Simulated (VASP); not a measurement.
A run of VASP 6.6.1:

Contents of INCAR:

```
SYSTEM = MnGe5
PREC = Accurate
ENCUT = 500
EDIFF = 1E-6
ISMEAR = 0
SIGMA = 0.2
LREAL = .False.
LASPH = .True.
NELM = 200
ALGO = Normal
ISIF = 2
LWAVE = .False.
LCHARG = .False.
ISPIN = 2
MAGMOM = 4 0 0 0 0 0
LORBIT = 11
LMAXMIX = 4
GGA = PE
NBANDS = 54
GGA_COMPAT = .False.
```

KPOINTS

```
regular mesh
0
Gamma
  4 4 4
  0 0 0
```

POSCAR

```
MnGe5
1.0
    5.1998608647      0.0000000000      0.0000000000
   -2.5999304323      4.5032116050      0.0000000000
    0.0000000000      0.0000000000      5.2471846174
Mn Ge
1 5
Direct
    0.0000000000      0.0000000000      0.0000000000
    0.3333333333      0.6666666667      0.0000000000
    0.6666666667      0.3333333333      0.0000000000
    0.5000000000      0.0000000000      0.5000000000
    0.5000000000      0.5000000000      0.5000000000
    0.0000000000      0.5000000000      0.5000000000
```

Potentials or basis: VASP PAW PBE potentials, release 64 (Mn_pv, Ge_d).

Command:

```bash
$ cat potpaw_PBE.64/Mn_pv/POTCAR potpaw_PBE.64/Ge_d/POTCAR > POTCAR
$ mpirun -np 1 vasp_std > vasp.out
```

Hardware: 1 thread of Oxide Virtual Turin-like Processor, with other jobs on the host.

Task: How long does it take, and how much memory?

Result: Run time: 2.9 min on 1 thread of Oxide Virtual Turin-like Processor (shared host), peak memory 0.31 GiB. Counts: scf iterations 16, k points 12.
